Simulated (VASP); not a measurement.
A run of VASP 6.6.1:

File INCAR:

```
PREC     = Accurate       # precision mode
ENCUT    = 400            # plane-wave cutoff, eV
EDIFF    = 1E-6           # SCF threshold, eV
ISMEAR   = 1              # smearing method
SIGMA    = 0.1            # smearing width, eV
LREAL    = False          # projectors in reciprocal space
LASPH    = True           # aspherical terms in the spheres
NELM     = 120            # most SCF steps
ALGO     = Normal         # electronic algorithm
ISIF     = 2              # what is computed and relaxed
LWAVE    = False          # write WAVECAR
LCHARG   = False          # write CHGCAR
GGA      = PE             # functional
NBANDS   = 104            # bands
GGA_COMPAT= False
```

KPOINTS

```
regular mesh
0
Gamma
  4 4 2
```

Contents of POSCAR:

```
Ti14Sn
1.0
    5.8787149800      0.0000000600      0.0000000000
   -2.9393575400      5.0911164800      0.0000000000
    0.0000000000      0.0000000000      9.2970418700
Ti Sn
14 1
Direct
    0.1652206376      0.3342795233      0.1164685515
    0.3392986760      0.1593444155      0.8736556330
    0.1711436977      0.8345470009      0.1217247395
    0.3573170822      0.6693099622      0.3647070807
    0.1668787670      0.8232447650      0.6109058214
    0.3301753571      0.6644090728      0.8711392412
    0.6634584635      0.3259838911      0.1220040757
    0.8324581006      0.1408926613      0.3646855685
    0.6755078341      0.3306736285      0.6111216965
    0.8350027694      0.1686730118      0.8713862015
    0.6682287877      0.8298277945      0.1160464818
    0.8304111469      0.6653261546      0.3654591479
    0.6739557543      0.8253945821      0.6232950309
    0.8409939199      0.6566392583      0.8763659575
    0.1772816562      0.3226182304      0.6131435224
```

Potentials or basis: VASP PAW PBE potentials, release 64 (Ti_sv, Sn_d).

Run with:

```bash
$ cat potpaw_PBE.64/Ti_sv/POTCAR potpaw_PBE.64/Sn_d/POTCAR > POTCAR
$ mpirun -np 1 vasp_std > vasp.out
```

Hardware: 1 thread of Intel Xeon 8259CL, with other jobs on the host.

Estimate the wall time of this run.

Wall time 37 min on 1 thread of Intel Xeon 8259CL, on a shared host, peak memory 0.47 GiB. Counts: scf iterations 23, k points 20.
